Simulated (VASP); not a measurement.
Input of a VASP 6.6.1 run:

The input INCAR:

```
ALGO     = Normal         # electronic algorithm
DIPOL    = 0.5 0.5 0.500
EDIFF    = 1E-6           # SCF threshold, eV
EFIELD   = 0.214        
ENCUT    = 520            # plane-wave cutoff, eV
GGA      = RP             # functional
GGA_COMPAT= False        
IDIPOL   = 3            
ISIF     = 2              # what is computed and relaxed
ISMEAR   = -1             # smearing method
LASPH    = True           # aspherical terms in the spheres
LCHARG   = False          # write CHGCAR
LDIPOL   = True         
LREAL    = False          # projectors in reciprocal space
LWAVE    = False          # write WAVECAR
NBANDS   = 65             # bands
NELM     = 120            # most SCF steps
NELMDL   = -8           
PREC     = Accurate       # precision mode
SIGMA    = 0.0632         # smearing width, eV
```

KPOINTS

```
Automatic mesh
0
Gamma
  5 5 1
  0 0.5 0
```

File POSCAR:

```
CuSnRh2
1.0
    4.2432700000      0.0000000000      0.0000000000
    2.1045530000      3.6885260000      0.0000000000
    0.0000000000      0.0000000000     23.2469425300
Rh Sn Cu
4 2 2
Direct
    0.5884740000      0.5255130000      0.4729728900
    0.9696430000      0.8802220000      0.6343605200
    0.8205280000      0.8780340000      0.4149416700
    0.1534030000      0.2085210000      0.5647419400
    0.5101890000      0.5225270000      0.3656394800
    0.8616970000      0.8751320000      0.5085746000
    0.2111510000      0.2217100000      0.4452216700
    0.6157260000      0.5365270000      0.5931232800
```

Potentials or basis: VASP PAW PBE potentials, release 64 (Rh_pv, Sn_d, Cu).

Run with:

```bash
$ cat potpaw_PBE.64/Rh_pv/POTCAR potpaw_PBE.64/Sn_d/POTCAR potpaw_PBE.64/Cu/POTCAR > POTCAR
$ mpirun -np 1 vasp_std > vasp.out
```

Estimate the band gap on the k mesh.

zero (bands 55 and 56 overlap by 0.06 eV).

Estimate the largest force.

10.450 eV/Å.

Forces in eV/Å, atoms in the order of the input:
```
Rh  -3.933  0.412  2.084
Rh  -0.862 -0.574 -0.581
Rh   2.458 -0.341 -9.985
Rh   5.395 -2.426 -1.736
Sn  -0.314  0.460 -1.652
Sn   2.244  0.046 10.206
Cu  -0.744 -0.521 -0.413
Cu  -4.244  2.945  2.076
```

Caveat: the PAW data sets were made with another functional, which shifts forces and pressure a little; spin-orbit coupling is left out, which moves the levels of the heavy elements.

Run time: the RPBE single point behind this (8 atoms in its input) needed 17 min of wall time on one MPI rank of virtual AMD Turin. The host was shared with other jobs.
